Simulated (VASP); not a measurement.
A run of VASP 6.6.1 is set up as follows.

The input INCAR:

```
SYSTEM = Pa
PREC = Accurate
ENCUT = 520
EDIFF = 1E-6
ISMEAR = -1
SIGMA = 0.1
LREAL = .False.
LASPH = .True.
NELM = 60
ALGO = Fast
ISIF = 2
LWAVE = .False.
LCHARG = .True.
GGA = CA
LELF = .True.
LVHAR = .True.
NBANDS = 12
```

File KPOINTS:

```
regular mesh
0
Gamma
  21 21 18
  0 0 0
```

The input POSCAR:

```
Pa
1.0
   -1.9737399432      1.9775686401      1.5994161226
    1.9775686401     -1.9737399432      1.5994161226
    1.9712590813      1.9712590813     -1.5947750987
Pa
1
Direct
    0.0000000000      0.0000000000      0.0000000000
```

Potentials or basis: VASP PAW LDA potentials, release 64 (Pa).

Run with:

```sh
$ cat potpaw_LDA.64/Pa/POTCAR > POTCAR
$ mpirun -np 1 vasp_std > vasp.out
```

Question: What does it give for the pressure?

Answer: -8.3 GPa.

Question: Predict the band gap on the k mesh.

Answer: Zero (an odd number of electrons rules out a gap without spin polarisation).

Stress tensor (GPa, compression positive):
```
-8.18  0.05 -0.16
 0.05 -8.18 -0.16
-0.16 -0.16 -8.63
```

Caveat: the cell stands under tension; spin-orbit coupling is left out, which moves the levels of the heavy elements.

Cost: the LDA single point behind this took 10 min on one MPI rank of AMD EPYC 9R45 (Zen 5). The host was shared with other jobs.
